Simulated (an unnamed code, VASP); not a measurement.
Two plane-wave programs on TiAl3

The input INCAR:

```
ALGO     = All            # electronic algorithm
EDIFF    = 1E-6           # SCF threshold, eV
ENCUT    = 550            # plane-wave cutoff, eV
GGA_COMPAT= F            
ISEARCH  = 1            
ISIF     = 2              # what is computed and relaxed
ISMEAR   = 0              # smearing method
KPAR     = 4            
LASPH    = T              # aspherical terms in the spheres
LCHARG   = F              # write CHGCAR
LREAL    = F              # projectors in reciprocal space
LWAVE    = F              # write WAVECAR
NBANDS   = 31             # bands
NELM     = 300            # most SCF steps
PREC     = Accurate       # precision mode
SIGMA    = 0.15           # smearing width, eV
```

File KPOINTS:

```
k-points
0
Gamma
  10 8 8
```

File POSCAR:

```
TiAl3
1.0
   -3.9105245017      0.0000000000      0.0000000000
    0.0000000000      3.9105245017      3.9105245017
    0.0000000000      3.9105245017     -3.9105245017
Ti Al
2 6
Direct
    0.0000000000      0.4899501972      0.4899501972
    0.0000000000      0.0100498028      0.0100498028
    0.5000000000      0.7407940738      0.7592059262
    0.5000000000      0.2592059262      0.2407940738
    0.5000000000      0.7407940738      0.2407940738
    0.5000000000      0.2592059262      0.7592059262
    0.0000000000      0.5067670287     -0.0067670287
    0.0000000000     -0.0067670287      0.5067670287
```

Input for the unnamed code:

```yaml
crystal:
  lattice:
    - [-3.9105245017, 0.0, 0.0]
    - [0.0, 3.9105245017, 3.9105245017]
    - [0.0, 3.9105245017, -3.9105245017]
  atoms:
    - { symbol: Ti, position: [0.0, 0.4899501972, 0.4899501972] }
    - { symbol: Ti, position: [0.0, 0.0100498028, 0.0100498028] }
    - { symbol: Al, position: [0.5, 0.7407940738, 0.7592059262] }
    - { symbol: Al, position: [0.5, 0.2592059262, 0.2407940738] }
    - { symbol: Al, position: [0.5, 0.7407940738, 0.2407940738] }
    - { symbol: Al, position: [0.5, 0.2592059262, 0.7592059262] }
    - { symbol: Al, position: [0.0, 0.5067670287, -0.0067670287] }
    - { symbol: Al, position: [0.0, -0.0067670287, 0.5067670287] }
basis:
  ecutwfc: 520.0
kpoints:
  mp_grid: { grid: [10, 8, 8] }
hamiltonian:
  xc: lda
  pseudopotentials: { kind: paw, paw: { folder: soft_1 } }
scf:
  occupations: { method: gaussian, width: 0.15 }
output:
  forces: true
  stress: true
  eigenvalues: true
```

Change from the starting cell: mode 4 frozen in at -0.079 Å and mode 18 at -0.072 Å (largest displacements).

Alike in both runs: task single point; functional LDA; k mesh 10 × 8 × 8; occupations gaussian, width 0.15 eV; no spin polarisation.

|  | VASP | unnamed code |
| --- | --- | --- |
| version | VASP 6.6.1 | unnamed code |
| potentials or method | VASP PAW LDA potentials, release 64 (Ti_sv, Al) | scalar-relativistic, plane waves, PAW |
| plane-wave cutoff (eV) | 550 | 520 |
| valence electrons in the cell | 42 | 42 |

|  | VASP | unnamed code | unnamed code less VASP |
| --- | --- | --- | --- |
| gap on the k mesh at the Fermi level (eV) | none | none | - |
| pressure (GPa) | 0.8 | 0.6 | -0.19 |
| traceless stress, the component that is largest in VASP (GPa) | 0.46 | 0.46 | +0.001 |
| rms of the force components (eV/Å) | 0.306 | 0.304 | -0.0023 |

The unnamed code warns that its potentials were made for another functional, while VASP's fit it. LDA's correlation is that of Perdew and Zunger in VASP and of Perdew and Wang (1992) in the unnamed code. Atom by atom the forces differ by 0.002 eV/Å (rms over components). A gap of «none» marks a metal or a gap that the smearing closes.

How long it took:

- unnamed code: 26 s of wall time on 4 threads of an Arm Neoverse N1, started by `dft run input.yaml --threads 4 --pin off --max-ram 8192MiB --backend cpu --events-out ev --progress --plain --runs-dir out`.

Each run was timed once on a shared host, so it is rough. A time includes anything else that the run computed. The unnamed code was a development build. These times show the scale of the cost.
